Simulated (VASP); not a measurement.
Here is a VASP 6.6.1 calculation.

Contents of INCAR:

```
SYSTEM = GaSb
  PREC = Accurate
  ENCUT = 520
  EDIFF = 1E-6
  ISMEAR = 0
  SIGMA = 0.01
  LREAL = .False.
  LASPH = .True.
  NELM = 100
  ALGO = Normal
  ISIF = 2
  LWAVE = .False.
  LCHARG = .False.
  GGA = PS
  NBANDS = 16
```

File KPOINTS:

```
regular mesh
0
Gamma
  10 10 10
  0 0 0
```

Contents of POSCAR:

```
GaSb
1.0
    0.0244453635      3.0495590992      3.0251137357
    3.0495590992      0.0244453635      3.0251137357
    3.0740044627      3.0740044627      0.0000000000
Ga Sb
1 1
Direct
    0.0012325626      0.0012325626     -0.0012325626
    0.2487674374      0.2487674374      0.2512325626
```

Potentials or basis: VASP PAW PBE potentials, release 64 (Ga_d, Sb).

The run is started by

```console
$ cat potpaw_PBE.64/Ga_d/POTCAR potpaw_PBE.64/Sb/POTCAR > POTCAR
$ mpirun -np 1 vasp_std > vasp.out
```

What does it give for the pressure?

0.8 GPa.

Estimate the band gap on the k mesh.

0.07 eV, direct.

Stress tensor (GPa, compression positive):
```
 0.72 -0.63  0.00
-0.63  0.72  0.00
 0.00  0.00  1.06
```

Caveat: the PAW data sets were made with another functional, which shifts forces and pressure a little; spin-orbit coupling is left out, which moves the levels of the heavy elements. A k mesh can miss the band edges.

The PBEsol single point behind this (2 atoms in its input) needed 47 s of wall time on one MPI rank of Intel Xeon Platinum 8559C (Emerald Rapids). The host was shared, so the time is rough.
